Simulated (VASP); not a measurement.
Wanted: the native input for a VASP 6.6.1 run.

| Item | Value |
| --- | --- |
| Task | relaxation of cell and atoms |
| Functional | PBE |
| Potentials or basis | VASP PAW PBE potentials, release 64 (Al, As) |
| Cutoff | 500 eV |
| k mesh | 12 × 12 × 12 |
| Occupations | fermi-dirac, width 0.05 eV |
| Spin | no spin polarisation |
| Target pressure | -0.09 GPa |
| Dipole correction | no |
| Further INCAR settings | ALGO = Normal; EDIFF = 1e-07; IBRION = 2; EDIFFG = -0.005; NSW = 60; ISIF = 3 |

The structure of AlAs (zincblende type) lies in POSCAR:

```
AlAs
1.0
    0.0000000000      2.8180774538      2.8180774538
    2.8180774538      0.0000000000      2.8180774538
    2.8180774538      2.8180774538      0.0000000000
Al As
1 1
Direct
    0.0000000000      0.0000000000      0.0000000000
    0.2500000000      0.2500000000      0.2500000000
```

One way to write it, as run:

INCAR

```
  PREC = Accurate
  ENCUT = 500
  EDIFF = 1E-7
  ISMEAR = -1
  SIGMA = 0.05
  LREAL = False
  LASPH = True
  NELM = 120
  ALGO = Normal
  ISIF = 3
  LWAVE = False
  LCHARG = False
  GGA = PE
  IBRION = 2
  NSW = 60
  EDIFFG = -0.005
  PSTRESS = -0.8999999999999999
  GGA_COMPAT = False
  NELMIN = 4
```

KPOINTS

```
Automatic mesh
0
Gamma
  12 12 12
```

Potentials or basis: VASP PAW PBE potentials, release 64 (Al, As).

Run with:

```bash
$ cat potpaw_PBE.64/Al/POTCAR potpaw_PBE.64/As/POTCAR > POTCAR
$ mpirun -np 1 vasp_std > vasp.out
```

Results of the run:

```json
{
 "Relaxed volume": "23.58 Å³/atom",
 "Relaxed cell": "a = 4.055 Å, b = 4.055 Å, c = 4.055 Å, α = 60.00°, β = 60.00°, γ = 60.00°",
 "Space group after relaxing (to 0.05 Å)": "F-43m (No. 216)",
 "Energy change on relaxing (the enthalpy is what falls)": "-13.4 meV/atom",
 "Ionic steps": "3",
 "Pressure after relaxing": "-0.1 GPa",
 "Band gap on the k mesh": "1.50 eV, indirect (least direct gap 1.75 eV)"
}
```

Caveat: the cell is relaxed towards a set pressure, so the enthalpy falls and the energy may rise.

It took 100 s on 1 thread of Intel Xeon 8259CL, with other jobs on the host, peak memory 0.19 GiB.
